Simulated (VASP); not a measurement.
# RaB (P-6m2) in VASP: settings compared

RaB is run at these levels: PBE, r2SCAN; tasks: single point.

All numbers are computed with VASP 6.6.1; they aren't measurements. Logs are shortened: lines on timing, memory, paths and dates and some standing lists are left out, and cuts for length are marked.

## 1. The cell of the first run

The structure is hexagonal, space group P-6m2 (No. 187). The conventional cell has a = 4.502 Å, b = 4.502 Å, c = 4.394 Å, α = 90.00°, β = 90.00°, γ = 120.00°. Within 4.6 Å of Ra (site symmetry -6m2) lie 6 B at 3.40 Å and 8 Ra at 4.39 to 4.50 Å. B (site symmetry -6m2) has 6 Ra at 3.40 Å and 8 B at 4.39 to 4.50 Å within 4.6 Å.

## 2. Single point, PBE

INCAR

```
PREC = Accurate
ENCUT = 520
EDIFF = 1E-6
ISMEAR = 0
SIGMA = 0.05
LREAL = F
LASPH = T
NELM = 100
ALGO = Fast
ISIF = 2
LWAVE = F
LCHARG = F
GGA = PE
NBANDS = 14
```

KPOINTS

```
Automatic mesh
0
Gamma
  6 6 4
```

POSCAR

```
RaB
1.0
    4.5024709496      0.0000000000      0.0000000000
   -2.2512354748      3.8992542221      0.0000000000
    0.0000000000      0.0000000000      4.3941885757
Ra B
1 1
Direct
    0.0000000000      0.0000000000      0.0000000000
    0.6666666667      0.3333333333      0.5000000000
```

Potentials or basis: VASP PAW PBE potentials, release 64 (Ra_sv, B).

On the command line:

```sh
$ cat potpaw_PBE.64/Ra_sv/POTCAR potpaw_PBE.64/B/POTCAR > POTCAR
$ mpirun -np 1 vasp_std > vasp.out
```

OUTCAR:

```text
PREC = Accurate
   ENCUT = 520
   EDIFF = 1E-6
   ISMEAR = 0
   LREAL = F
   LASPH = T
   NELM = 100
   ISIF = 2
   GGA = PE

 ion  position               nearest neighbor table
   1  0.000  0.000  0.000-
   2  0.667  0.333  0.500-

  LATTYP: Found a hexagonal cell.
 ALAT       =     4.5024709496
 C/A-ratio  =     0.9759504558

  Lattice vectors:

 A1 = (   4.5024709496,   0.0000000000,   0.0000000000)
 A2 = (  -2.2512354748,   3.8992542221,   0.0000000000)
 A3 = (   0.0000000000,   0.0000000000,   4.3941885757)

Analysis of symmetry for initial positions (statically):
=====================================================================
 Subroutine PRICEL returns:
 Original cell was already a primitive cell.

 Routine SETGRP: Setting up the symmetry group for a
 hexagonal supercell.

 Subroutine GETGRP returns: Found 12 space group operations
 (whereof 12 operations were pure point group operations)
 out of a pool of 24 trial point group operations.

The static configuration has the point symmetry D_3h.

Analysis of symmetry for dynamics (positions and initial velocities):
=====================================================================
 Subroutine PRICEL returns:
 Original cell was already a primitive cell.

 Routine SETGRP: Setting up the symmetry group for a
 hexagonal supercell.

 Subroutine GETGRP returns: Found 12 space group operations
 (whereof 12 operations were pure point group operations)
 out of a pool of 24 trial point group operations.

The dynamic configuration has the point symmetry D_3h.

 Subroutine INISYM returns: Found 12 space group operations
 (whereof 12 operations are pure point group operations),
 and found     1 'primitive' translations

----------------------------------------------------------------------------------------

                                     Primitive cell

  volume of cell :      77.1456

  direct lattice vectors                    reciprocal lattice vectors
     4.502470950  0.000000000  0.000000000     0.222100267  0.128229649  0.000000000
    -2.251235475  3.899254222  0.000000000     0.000000000  0.256459298  0.000000000
     0.000000000  0.000000000  4.394188576     0.000000000  0.000000000  0.227573301

  length of vectors
     4.502470950  4.502470950  4.394188576     0.256459298  0.256459298  0.227573301

  position of ions in fractional coordinates (direct lattice)
     0.000000000  0.000000000  0.000000000
     0.666666667  0.333333333  0.500000000
[... 83 lines left out ...]
   PSTRESS=    0.0 pullay stress
   NELECT =      13.0000    total number of electrons
   NUPDOWN=      -1.0000    fix difference up-down
   EMIN   =  10.00;   EMAX   =-10.00  energy-range for DOS
   EFERMI =   0.00;   METHOD = LEGACY
   ISMEAR =     0;   SIGMA  =   0.05  broadening in eV -4-tet -1-fermi 0-gaus
   EFERMI_NEDOS =   21; number of points for ismear=-14 and -15
   IALGO  =     68    algorithm
   IMIX   =      4    mixing-type and parameters
     AMIX     =   0.40;   BMIX     =  1.00
     AMIX_MAG =   1.60;   BMIX_MAG =  1.00
  volume/ion in A,a.u.               =      38.57       260.30
  Fermi-wavevector in a.u.,A,eV,Ry     =   0.904244  1.708773 11.124898  0.817657
  Thomas-Fermi vector in A             =   2.027667
   LORBIT       =      0    0 simple, 1 ext, 2 COOP (PROOUT), +10 PAW based schemes
   GGA     = PE    functional components
   LHFCALC =     F    Hartree Fock is set to
   AEXX    =    0.0000 exact exchange contribution
   IVDW    =     0    specifies the selected vdW correction
   LEPSILON=     F    determine dielectric tensor
   LRPA    =     F    only Hartree local field effects (RPA)
 non-spin polarized calculation
 RMM-DIIS sequential band-by-band and
 Gauss-broadening in eV      SIGMA  =   0.05
  energy-cutoff  :      520.00
  volume of cell :       77.15
 maximum number of plane-waves:      2111
 NGX is ok and might be reduce to    36
   NGX = 17   NGY = 17   NGZ = 17

 number of electron      13.0000000 magnetization

 Free energy of the ion-electron system (eV)
  ---------------------------------------------------
  ext. energy  EPLUGINS =         0.00000000
  ---------------------------------------------------
  free energy    TOTEN  =        -5.16746295 eV

  energy without entropy =       -5.16579378  energy(sigma->0) =       -5.16662837

 E-fermi :   2.2349     XC(G=0):  -8.0861

 val. band max:        2.2138370462   @ k =   0.3333   0.3333   0.2500
 cond. band min:       2.2907463748   @ k =   0.5000   0.0000   0.5000
 fundamental gap:      0.0769093286
 Fermi energy:         2.2349444763

 k-point     1 :       0.0000    0.0000    0.0000
  band No.  band energies     occupation
      1     -27.6935      2.00000
      2      -9.2511      2.00000
      3      -9.2147      2.00000
      4      -9.2147      2.00000
      5      -3.8005      2.00000
      6       2.7761      0.00000
      7       2.7761      0.00000
      8       3.2468      0.00000
      9       3.3599      0.00000
     10       4.8034      0.00000
     11       6.9650      0.00000
     12       6.9650      0.00000
     13       8.2273      0.00000
     14       8.2687      0.00000
[... 326 lines left out ...]
      1     -27.6507      2.00000
      2      -9.6284      2.00000
      3      -9.5748      2.00000
      4      -9.5356      2.00000
      5      -2.9250      2.00000
      6       1.0896      2.00000
      7       2.0320      2.00000
      8       3.0914      0.00000
      9       5.0821      0.00000
     10       6.9068      0.00000
     11       7.6841      0.00000
     12       8.0461      0.00000
     13       8.9007      0.00000
     14       9.4001      0.00000

------------------------ aborting loop because EDIFF is reached ----------------------------------------

  FORCE on cell =-STRESS in cart. coord.  units (eV):
  Direction    XX          YY          ZZ          XY          YZ          ZX
  --------------------------------------------------------------------------------------
  -------------------------------------------------------------------------------------
  Total       -1.2153183     -1.2153183     -2.4020062      0.0000000      0.0000000      0.0000000
  in kB      -25.2400070    -25.2400070    -49.8854099      0.0000000      0.0000000      0.0000000
  external PRESSURE =     -33.4551413 kB  Pullay stress =       0.0000000 kB

 VOLUME and BASIS-vectors are now :
 -----------------------------------------------------------------------------
  energy-cutoff  :      520.00
  volume of cell :       77.15
      direct lattice vectors                 reciprocal lattice vectors
     4.502470950  0.000000000  0.000000000     0.222100267  0.128229649  0.000000000
    -2.251235475  3.899254222  0.000000000     0.000000000  0.256459298  0.000000000
     0.000000000  0.000000000  4.394188576     0.000000000  0.000000000  0.227573301

 POSITION                                       TOTAL-FORCE (eV/Angst)
 -----------------------------------------------------------------------------------
      0.00000      0.00000      0.00000        -0.000000     -0.000000      0.000000
      2.25124      1.29975      2.19709         0.000000      0.000000      0.000000
 -----------------------------------------------------------------------------------
    total drift:                               -0.000000      0.000000      0.000000

  FREE ENERGIE OF THE ION-ELECTRON SYSTEM (eV)
  ---------------------------------------------------
  free  energy   TOTEN  =        -5.1674629548 eV

  energy  without entropy=       -5.1657937832  energy(sigma->0) =       -5.16662837
```

OSZICAR:

```text
N       E                     dE             d eps       ncg     rms          rms(c)
DAV:   1     0.721431734447E+02    0.72143E+02   -0.45361E+03   588   0.728E+02
DAV:   2     0.949500954207E+00   -0.71194E+02   -0.68134E+02   724   0.152E+02
DAV:   3    -0.518167474433E+01   -0.61312E+01   -0.60816E+01   848   0.469E+01
DAV:   4    -0.536702986870E+01   -0.18536E+00   -0.18485E+00   894   0.961E+00
DAV:   5    -0.537441771820E+01   -0.73878E-02   -0.73875E-02   910   0.136E+00    0.711E+00
RMM:   6    -0.517136534211E+01    0.20305E+00   -0.20331E-01   632   0.155E+00    0.479E+00
RMM:   7    -0.516749206972E+01    0.38733E-02   -0.11182E-01   714   0.122E+00    0.222E+00
RMM:   8    -0.516769855863E+01   -0.20649E-03   -0.13735E-02   713   0.729E-01    0.459E-01
RMM:   9    -0.516732535763E+01    0.37320E-03   -0.34543E-03   848   0.278E-01    0.235E-01
RMM:  10    -0.516744500124E+01   -0.11964E-03   -0.69701E-04   873   0.128E-01    0.654E-02
RMM:  11    -0.516745828880E+01   -0.13288E-04   -0.20080E-04   879   0.712E-02    0.222E-02
RMM:  12    -0.516746130648E+01   -0.30177E-05   -0.49812E-05   982   0.322E-02    0.221E-02
RMM:  13    -0.516746264323E+01   -0.13367E-05   -0.17008E-05   922   0.171E-02    0.312E-03
RMM:  14    -0.516746295476E+01   -0.31153E-06   -0.36958E-06   689   0.955E-03
   1 F= -.51674630E+01 E0= -.51666284E+01  d E =-.166917E-02
```

Run time: 18 s. Hardware: 1 thread of Intel Xeon Platinum 8375C at 2.90GHz (Ice Lake), shared host; peak memory 0.22 GiB.

What came out:

| Item | Value |
| --- | --- |
| Free energy | -5.1675 eV |
| Pressure | -3.3 GPa |
| Band gap on the k mesh | zero (an odd number of electrons rules out a gap without spin polarisation) |

Stress tensor (GPa, compression positive):
```
-2.52  0.00  0.00
 0.00 -2.52  0.00
 0.00  0.00 -4.99
```

Caveat: the cell stands under tension; spin-orbit coupling is left out, which moves the levels of the heavy elements; an odd number of electrons without spin polarisation forces a metal; a magnetic or distorted state may lie lower.

## 3. Single point, r2SCAN

This run uses another cell than the first one, of 31.65 Å³/atom.

POSCAR

```
RaB
1.0
    4.3853313169      0.0000000000      0.0000000000
   -2.1926656585      3.7978083245      0.0000000000
    0.0000000000      0.0000000000      3.8003306375
Ra B
1 1
Direct
    0.0000000000      0.0000000000      0.0000000000
    0.6666666667      0.3333333333      0.5000000000
```

INCAR.step1

```
SYSTEM = RaB
ALGO = Normal
EDIFF = 1E-4
ENCUT = 520
GGA = PE
ISMEAR = 0
LASPH = .True.
LCHARG = .False.
LREAL = .False.
LWAVE = .True.
NBANDS = 14
NELM = 100
PREC = Accurate
SIGMA = 0.05
```

INCAR.step2

```
SYSTEM = RaB
ALGO = Normal
EDIFF = 1E-6
ENCUT = 520
ISIF = 2
ISMEAR = 0
ISTART = 1
LASPH = .True.
LCHARG = .False.
LMIXTAU = .True.
LREAL = .False.
LWAVE = .False.
METAGGA = R2SCAN
NBANDS = 14
NELM = 100
PREC = Accurate
SIGMA = 0.05
```

KPOINTS

```
k-points
0
Gamma
  10 10 10
  0 0 0
```

Potentials or basis: VASP PAW PBE potentials, release 64 (Ra_sv, B).

On the command line:

```sh
$ cat potpaw_PBE.64/Ra_sv/POTCAR potpaw_PBE.64/B/POTCAR > POTCAR
$ cp INCAR.step1 INCAR
$ mpirun -np 1 vasp_std > vasp.out
$ cp INCAR.step2 INCAR
$ mpirun -np 1 vasp_std > vasp.out
```

Run time: 3 min. Hardware: 1 thread of Intel Xeon Platinum 8375C at 2.90GHz (Ice Lake), shared host; peak memory 0.27 GiB.

The run converged. Its results:

```
Free energy            : -69.2020 eV
Pressure               : 0.0 GPa
Band gap on the k mesh : zero (an odd number of electrons rules out a gap without spin polarisation)
```

Levels at points of the mesh, in eV from the Fermi level:
| k point | band 4 | band 5 | band 6 | band 7 | band 8 | band 9 |
| --- | --- | --- | --- | --- | --- | --- |
| (0.00, 0.00, 0.00) | -11.39 | -6.90 | 0.04 | 0.04 | 1.42 | 1.89 |
| (0.50, 0.00, 0.00) | -11.27 | -5.43 | -1.42 | 0.91 | 1.00 | 1.60 |
| (0.00, 0.00, 0.50) | -11.49 | -4.73 | -2.16 | 0.35 | 0.35 | 3.97 |
| (0.50, 0.00, 0.50) | -11.66 | -5.85 | -0.89 | -0.50 | -0.23 | 3.67 |

Caveat: the PAW data sets were made with another functional, which shifts forces and pressure a little; spin-orbit coupling is left out, which moves the levels of the heavy elements; an odd number of electrons without spin polarisation forces a metal; a magnetic or distorted state may lie lower.

The gap in the log of VASP goes by the Fermi energy; the results here count the filled bands.